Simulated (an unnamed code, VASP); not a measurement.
Two plane-wave programs on Al3B2As

```
Al B As
1.0
     1.68045   -6.80374    0.00000
     1.68045    6.80374    0.00000
     0.00000    0.00000    3.81912
Al B As
3 2 1
Direct
  0.16174 0.83826 0.00000
  0.83826 0.16174 0.00000
  0.00000 0.00000 0.50000
  0.00000 0.50000 0.50000
  0.50000 0.00000 0.50000
  0.50000 0.50000 0.00000
```

Change from the starting cell: species swapped into the LaNi3Rh2 type (Cmmm, No. 65).

Alike in both runs: functional PBE; k mesh 12 × 12 × 10; occupations gaussian, width 0.1 eV; no spin polarisation.

The unnamed code relaxed the structure, and its values are those at the end. VASP's run is a single point on that final structure, the one shown.

|  | VASP | unnamed code |
| --- | --- | --- |
| version | VASP 6.6.1 | unnamed code |
| potentials or method | VASP PAW PBE potentials, release 64 (Al, B, As) | scalar-relativistic, plane waves, PAW |
| plane-wave cutoff (eV) | 520 | 420 |
| valence electrons in the cell | 20 | 30 |

```tsv
	VASP	unnamed code	unnamed code less VASP
gap on the k mesh at the Fermi level (eV)	none	none	-
pressure (GPa)	0.1	0.0	-0.08
```

A gap of «none» marks a metal or a gap that the smearing closes. VASP's potentials hold 20 valence electrons a cell and the unnamed code's 30, so a difference there can come from the potentials and not from the codes.

Time and hardware:

- unnamed code: 260 s of wall time on 1 thread of an Arm Neoverse V1, started by `dft run input.yaml --threads 1 --pin off --max-ram 2560MiB --backend cpu --events-out ev --progress --plain --runs-dir out`.

Each run was timed once on a host shared with other jobs, which can slow it. The unnamed code's time covers its whole relaxation, of 8 steps. The unnamed code was a development build. These times show the scale of the cost.
